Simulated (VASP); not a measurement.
# TaGeW6 (P6/mmm) in VASP: single point with PBE

Aim: the single point of TaGeW6 with PBE.

All numbers are computed with VASP 6.6.1; they aren't measurements. Logs are shortened: lines on timing, memory, paths and dates and some standing lists are left out, and cuts for length are marked.

## 1. The cell of the first run

It takes space group P6/mmm (No. 191, hexagonal). The conventional cell has a = 4.508 Å, b = 4.508 Å, c = 9.990 Å, α = 90.00°, β = 90.00°, γ = 120.00°. Within 3.3 Å of Ta (site symmetry 6/mmm) lie 2 W at 2.48 Å. Within 3.3 Å of Ge (site symmetry 6/mmm) lie 14 W at 2.51 to 2.96 Å. W (site symmetry 3m) has 7 W at 2.60 to 2.83 Å and 3 Ge at 2.96 Å within 3.4 Å. Within 3.3 Å of W (site symmetry 6mm) lie 1 Ta at 2.48 Å and 1 Ge at 2.51 Å and 6 W at 2.83 Å.

The cell was generated, and may not be a known phase.

## 2. Single point, PBE

File INCAR:

```
PREC = Accurate
ENCUT = 500
EDIFF = 1E-6
ISMEAR = 0
SIGMA = 0.2
LREAL = False
LASPH = True
NELM = 120
ALGO = Normal
ISIF = 2
LWAVE = False
LCHARG = True
GGA = PE
LELF = True
LVHAR = True
NBANDS = 64
GGA_COMPAT = False
```

File KPOINTS:

```
regular mesh
0
Gamma
  4 4 2
```

File POSCAR:

```
TaGeW6
1.0
    4.5078815099      0.0000000030      0.0000000000
   -2.2539407575      3.9039399033      0.0000000000
    0.0000000000      0.0000000000      9.9900931041
Ta Ge W
1 1 6
Direct
    0.0000000000      0.0000000000      0.5000000000
    0.0000000000      0.0000000000      0.0000000000
    0.3333333333      0.6666666667      0.1401518827
    0.3333333333      0.6666666667      0.8598481173
    0.6666666667      0.3333333333      0.8598481173
    0.6666666667      0.3333333333      0.1401518827
    0.0000000000      0.0000000000      0.2516494466
    0.0000000000      0.0000000000      0.7483505534
```

Potentials or basis: VASP PAW PBE potentials, release 64 (Ta_pv, Ge_d, W_sv).

On the command line:

```
$ cat potpaw_PBE.64/Ta_pv/POTCAR potpaw_PBE.64/Ge_d/POTCAR potpaw_PBE.64/W_sv/POTCAR > POTCAR
$ mpirun -np 1 vasp_std > vasp.out
```

OUTCAR:

```text
PREC = Accurate
   ENCUT = 500
   EDIFF = 1E-6
   ISMEAR = 0
   LREAL = False
   LASPH = True
   NELM = 120
   ISIF = 2
   GGA = PE

 ion  position               nearest neighbor table
   1  0.000  0.000  0.500-   7 2.48   8 2.48
   2  0.000  0.000  0.000-   7 2.51   8 2.51   5 2.96   6 2.96   3 2.96   4 2.96   3 2.96   4 2.96
                             5 2.96   6 2.96   5 2.96   6 2.96   3 2.96   4 2.96
   3  0.333  0.667  0.140-   6 2.60   6 2.60   6 2.60   4 2.80   7 2.83   7 2.83   7 2.83   2 2.96
                             2 2.96   2 2.96
   4  0.333  0.667  0.860-   5 2.60   5 2.60   5 2.60   3 2.80   8 2.83   8 2.83   8 2.83   2 2.96
                             2 2.96   2 2.96
   5  0.667  0.333  0.860-   4 2.60   4 2.60   4 2.60   6 2.80   8 2.83   8 2.83   8 2.83   2 2.96
                             2 2.96   2 2.96
   6  0.667  0.333  0.140-   3 2.60   3 2.60   3 2.60   5 2.80   7 2.83   7 2.83   7 2.83   2 2.96
                             2 2.96   2 2.96
   7  0.000  0.000  0.252-   1 2.48   2 2.51   3 2.83   6 2.83   3 2.83   6 2.83   6 2.83   3 2.83

   8  0.000  0.000  0.748-   1 2.48   2 2.51   4 2.83   5 2.83   4 2.83   5 2.83   5 2.83   4 2.83

  LATTYP: Found a hexagonal cell.
 ALAT       =     4.5078815099
 C/A-ratio  =     2.2161392402

  Lattice vectors:

 A1 = (   4.5078815099,   0.0000000030,   0.0000000000)
 A2 = (  -2.2539407575,   3.9039399033,   0.0000000000)
 A3 = (   0.0000000000,   0.0000000000,   9.9900931041)

Analysis of symmetry for initial positions (statically):
=====================================================================
 Subroutine PRICEL returns:
 Original cell was already a primitive cell.

 Routine SETGRP: Setting up the symmetry group for a
 hexagonal supercell.

 Subroutine GETGRP returns: Found 24 space group operations
 (whereof 24 operations were pure point group operations)
 out of a pool of 24 trial point group operations.

The static configuration has the point symmetry D_6h.

Analysis of symmetry for dynamics (positions and initial velocities):
=====================================================================
 Subroutine PRICEL returns:
 Original cell was already a primitive cell.

 Routine SETGRP: Setting up the symmetry group for a
 hexagonal supercell.

 Subroutine GETGRP returns: Found 24 space group operations
 (whereof 24 operations were pure point group operations)
 out of a pool of 24 trial point group operations.

The dynamic configuration has the point symmetry D_6h.

 Subroutine INISYM returns: Found 24 space group operations
 (whereof 24 operations are pure point group operations),
 and found     1 'primitive' translations

----------------------------------------------------------------------------------------

                                     Primitive cell

  volume of cell :     175.8106

  direct lattice vectors                    reciprocal lattice vectors
     4.507881510  0.000000003  0.000000000     0.221833692  0.128075742  0.000000000
    -2.253940758  3.903939903  0.000000000    -0.000000000  0.256151484  0.000000000
     0.000000000  0.000000000  9.990093104     0.000000000  0.000000000  0.100099167

  length of vectors
     4.507881510  4.507881510  9.990093104     0.256151484  0.256151484  0.100099167

  position of ions in fractional coordinates (direct lattice)
     0.000000000  0.000000000  0.500000000
     0.000000000  0.000000000  0.000000000
     0.333333333  0.666666667  0.140151883
     0.333333333  0.666666667  0.859848117
     0.666666667  0.333333333  0.859848117
     0.666666667  0.333333333  0.140151883
     0.000000000  0.000000000  0.251649447
     0.000000000  0.000000000  0.748350553

  ion indices of the primitive-cell ions
   primitive index   ion index
                 1           1
                 2           2
                 3           3
                 4           4
                 5           5
                 6           6
                 7           7
                 8           8

----------------------------------------------------------------------------------------

 KPOINTS: regular mesh

Automatic generation of k-mesh.
 Grid dimensions read from file:
 generate k-points for:    4    4    2

 Generating k-lattice:

  Cartesian coordinates                     Fractional coordinates (reciprocal lattice)
     0.055458423  0.032018936  0.000000000     0.250000000  0.000000000  0.000000000
    -0.000000000  0.064037871  0.000000000     0.000000000  0.250000000  0.000000000
     0.000000000  0.000000000  0.050049584     0.000000000  0.000000000  0.500000000

  Length of vectors
     0.064037871  0.064037871  0.050049584

  Shift w.r.t. Gamma in fractional coordinates (k-lattice)
     0.000000000  0.000000000  0.000000000

 Subroutine IBZKPT returns following result:
 ===========================================

 Found      8 irreducible k-points:

 Following reciprocal coordinates:
            Coordinates               Weight
  0.000000  0.000000  0.000000      1.000000
  0.250000  0.000000  0.000000      6.000000
  0.500000  0.000000  0.000000      3.000000
  0.250000  0.250000  0.000000      6.000000
  0.000000  0.000000  0.500000      1.000000
  0.250000  0.000000  0.500000      6.000000
  0.500000  0.000000  0.500000      3.000000
  0.250000  0.250000  0.500000      6.000000
   k-points           NKPTS =      8   k-points in BZ     NKDIM =      8   number of bands    NBANDS=     64
   number of dos      NEDOS =    301   number of ions     NIONS =      8
   total plane-waves  NPLWV = 103680
   dimension x,y,z NGX =    36 NGY =   36 NGZ =   80
   dimension x,y,z NGXF=    72 NGYF=   72 NGZF=  160
   ions per type =               1   1   6
   NGX,Y,Z   is equivalent  to a cutoff of  13.28, 13.28, 13.31 a.u.
   NGXF,Y,Z  is equivalent  to a cutoff of  26.55, 26.55, 26.63 a.u.
 SYSTEM =  unknown system
   PREC   = accura    normal or accurate (medium, high low for compatibility)
   ISTART =      0    job   : 0-new  1-cont  2-samecut
   ICHARG =      2    charge: 1-file 2-atom 10-const
   ISPIN  =      1    spin polarized calculation?
   LNONCOLLINEAR =      F non collinear calculations
   LSORBIT =      F    spin-orbit coupling
   LASPH  =      T    aspherical Exc in radial PAW
   ENCUT  =  500.0 eV  36.75 Ry    6.06 a.u.   8.22  8.22 18.21*2*pi/ulx,y,z
   NELM   =    120;   NELMIN=  2; NELMDL= -5     # of ELM steps
   EDIFF  = 0.1E-05   stopping-criterion for ELM
   LREAL  =      F    real-space projection
   EDIFFG = 0.1E-04   stopping-criterion for IOM
   NSW    =      0    number of steps for IOM
   IBRION =     -1    ionic relax: 0-MD 1-quasi-New 2-CG
   NFREE  =      0    steps in history (QN), initial steepest desc. (CG)
   ISIF   =      2    stress and relaxation
   ISYM   =      2    0-nonsym 1-usesym 2-fastsym
   POTIM  = 0.5000    time-step for ionic-motion
   TEBEG  =    0.0;   TEEND  =   0.0 temperature during run
   PSTRESS=    0.0 pullay stress
   NELECT =     109.0000    total number of electrons
   NUPDOWN=      -1.0000    fix difference up-down
   EMIN   =  10.00;   EMAX   =-10.00  energy-range for DOS
   EFERMI =   0.00;   METHOD = LEGACY
   ISMEAR =     0;   SIGMA  =   0.20  broadening in eV -4-tet -1-fermi 0-gaus
   EFERMI_NEDOS =   21; number of points for ismear=-14 and -15
   IALGO  =     38    algorithm
   IMIX   =      4    mixing-type and parameters
     AMIX     =   0.40;   BMIX     =  1.00
     AMIX_MAG =   1.60;   BMIX_MAG =  1.00
  volume/ion in A,a.u.               =      21.98       148.30
  Fermi-wavevector in a.u.,A,eV,Ry     =   1.395946  2.637955 26.513199  1.948665
  Thomas-Fermi vector in A             =   2.519348
   LORBIT       =      0    0 simple, 1 ext, 2 COOP (PROOUT), +10 PAW based schemes
   GGA     = PE    functional components
   LHFCALC =     F    Hartree Fock is set to
   AEXX    =    0.0000 exact exchange contribution
   IVDW    =     0    specifies the selected vdW correction
   LEPSILON=     F    determine dielectric tensor
   LRPA    =     F    only Hartree local field effects (RPA)
 non-spin polarized calculation
 Gauss-broadening in eV      SIGMA  =   0.20
  energy-cutoff  :      500.00
  volume of cell :      175.81
 maximum number of plane-waves:      4476
 NGX is ok and might be reduce to    36

 number of electron     108.9999999 magnetization

 Free energy of the ion-electron system (eV)
  ---------------------------------------------------
  ext. energy  EPLUGINS =         0.00000000
  ---------------------------------------------------
  free energy    TOTEN  =       -81.55461747 eV

  energy without entropy =      -81.34917784  energy(sigma->0) =      -81.45189766

 E-fermi :   6.4933     XC(G=0): -11.1989

 val. band max:        6.4485150789   @ k =   0.2500   0.2500   0.5000
 cond. band min:       6.5013339505   @ k =   0.0000   0.0000   0.5000
 fundamental gap:      0.0528188716
 Fermi energy:         6.4933317613

 k-point     1 :       0.0000    0.0000    0.0000
  band No.  band energies     occupation
      1     -67.3699      2.00000
      2     -67.3663      2.00000
      3     -67.2676      2.00000
      4     -67.2484      2.00000
      5     -67.1226      2.00000
      6     -67.1004      2.00000
[... 56 lines left out ...]
     63       8.0326      0.00000
     64       8.3495      0.00000

 k-point     2 :       0.2500    0.0000    0.0000
  band No.  band energies     occupation
      1     -67.3593      2.00000
      2     -67.3578      2.00000
      3     -67.2574      2.00000
      4     -67.2362      2.00000
      5     -67.1438      2.00000
      6     -67.1215      2.00000
[... 56 lines left out ...]
     63       7.9589      0.00000
     64       8.3443      0.00000

 k-point     3 :       0.5000    0.0000    0.0000
  band No.  band energies     occupation
      1     -67.3504      2.00000
      2     -67.3501      2.00000
      3     -67.2337      2.00000
      4     -67.2108      2.00000
      5     -67.1772      2.00000
      6     -67.1548      2.00000
[... 324 lines left out ...]
     63       8.0172      0.00000
     64       8.5551      0.00000

 k-point     8 :       0.2500    0.2500    0.5000
  band No.  band energies     occupation
      1     -67.3511      2.00000
      2     -67.3503      2.00000
      3     -67.2320      2.00000
      4     -67.2094      2.00000
      5     -67.1783      2.00000
      6     -67.1558      2.00000
[... 56 lines left out ...]
     63       8.2953      0.00000
     64       8.6869      0.00000

------------------------ aborting loop because EDIFF is reached ----------------------------------------

  FORCE on cell =-STRESS in cart. coord.  units (eV):
  Direction    XX          YY          ZZ          XY          YZ          ZX
  --------------------------------------------------------------------------------------
  -------------------------------------------------------------------------------------
  Total        0.4145374      0.4145374      0.3473137      0.0000000      0.0000000      0.0000000
  in kB        3.7777145      3.7777145      3.1650991      0.0000000      0.0000000      0.0000000
  external PRESSURE =       3.5735093 kB  Pullay stress =       0.0000000 kB

 VOLUME and BASIS-vectors are now :
 -----------------------------------------------------------------------------
  energy-cutoff  :      500.00
  volume of cell :      175.81
      direct lattice vectors                 reciprocal lattice vectors
     4.507881510  0.000000003  0.000000000     0.221833692  0.128075742  0.000000000
    -2.253940758  3.903939903  0.000000000    -0.000000000  0.256151484  0.000000000
     0.000000000  0.000000000  9.990093104     0.000000000  0.000000000  0.100099167

 POSITION                                       TOTAL-FORCE (eV/Angst)
 -----------------------------------------------------------------------------------
      0.00000      0.00000      4.99505         0.000000      0.000000      0.000000
      0.00000      0.00000      0.00000         0.000000      0.000000      0.000000
     -0.00000      2.60263      1.40013        -0.000000     -0.000000      0.001774
     -0.00000      2.60263      8.58996         0.000000     -0.000000     -0.001774
      2.25394      1.30131      8.58996        -0.000000      0.000000     -0.001774
      2.25394      1.30131      1.40013         0.000000     -0.000000      0.001774
      0.00000      0.00000      2.51400        -0.000000     -0.000000      0.019945
      0.00000      0.00000      7.47609         0.000000      0.000000     -0.019945
 -----------------------------------------------------------------------------------
    total drift:                               -0.000000     -0.000000     -0.000000

  FREE ENERGIE OF THE ION-ELECTRON SYSTEM (eV)
  ---------------------------------------------------
  free  energy   TOTEN  =       -81.5546174738 eV

  energy  without entropy=      -81.3491778398  energy(sigma->0) =      -81.45189766
```

Run time: 2.8 min. Hardware: 1 thread of Intel Xeon 8481C, shared host; peak memory 0.35 GiB.

Results:

```yaml
Free_energy: -81.5546 eV
Pressure: 0.4 GPa
Largest_force: 0.020 eV/Å
Band_gap_on_the_k_mesh: zero (an odd number of electrons rules out a gap without spin polarisation)
```

Forces on the atoms (eV/Å):
```
Ta   0.000  0.000  0.000
Ge   0.000  0.000  0.000
W    0.000  0.000  0.002
W    0.000  0.000 -0.002
W    0.000  0.000 -0.002
W    0.000  0.000  0.002
W    0.000  0.000  0.020
W    0.000  0.000 -0.020
```

Levels at points of the mesh, in eV from the Fermi level:
| k point | band 51 | band 52 | band 53 | band 54 | band 55 | band 56 | band 57 | band 58 |
| --- | --- | --- | --- | --- | --- | --- | --- | --- |
| (0.00, 0.00, 0.00) | -0.50 | -0.48 | -0.48 | -0.44 | -0.44 | -0.06 | -0.06 | 0.31 |
| (0.50, 0.00, 0.00) | -1.07 | -1.06 | -0.44 | -0.38 | 0.34 | 0.58 | 0.82 | 0.85 |
| (0.00, 0.00, 0.50) | -0.82 | -0.41 | -0.34 | -0.06 | -0.06 | 0.01 | 0.01 | 0.51 |
| (0.50, 0.00, 0.50) | -1.13 | -1.12 | -0.45 | -0.37 | 0.05 | 0.10 | 0.52 | 0.89 |

Caveat: the k points lie up to 0.40 Å⁻¹ apart, too coarse for converged energies and pressures of a metal; spin-orbit coupling is left out, which moves the levels of the heavy elements.

The gap in the log of VASP goes by the Fermi energy; the results here count the filled bands.